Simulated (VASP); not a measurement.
**Te: single point with PBEsol**

The system is Te.

```xyz
1
Lattice="3.1482 0.0000 0.0000 0.0000 3.1482 0.0000 0.0000 0.0000 3.1482" Properties=species:S:1:pos:R:3 pbc="T T T"
Te    0.0000    0.0000    0.0000
```

This isn't the form of Te at room conditions, which is trigonal, of chains.

```
Program                : VASP 6.6.1
Task                   : single point
Functional             : PBEsol
Potentials or basis    : VASP PAW PBE potentials, release 64 (Te)
Cutoff                 : 520 eV
k mesh                 : 15 × 15 × 15
Occupations            : fermi-dirac, width 0.05 eV
Spin                   : no spin polarisation
Dipole correction      : no
Further INCAR settings : ALGO = Normal; EDIFF = 1e-06; NBANDS = 9
```

```json
{"Pressure": "0.1 GPa", "Band gap on the k mesh": "zero (bands 3 and 4 overlap by 5.77 eV)"}
```

Levels at points of the mesh, in eV from the Fermi level:
```csv
k point,band 1,band 2,band 3,band 4,band 5,band 6,band 7
"(0.00, 0.00, 0.00)",-13.99,1.24,1.24,1.24,5.99,5.99,6.51
```

It took 10 s on 1 thread of AMD EPYC 9R45 96-Core Processor (Zen 5), on a shared host, peak memory 0.13 GiB.

Caveat: the PAW data sets were made with another functional, which shifts forces and pressure a little; spin-orbit coupling is left out, which moves the levels of the heavy elements.
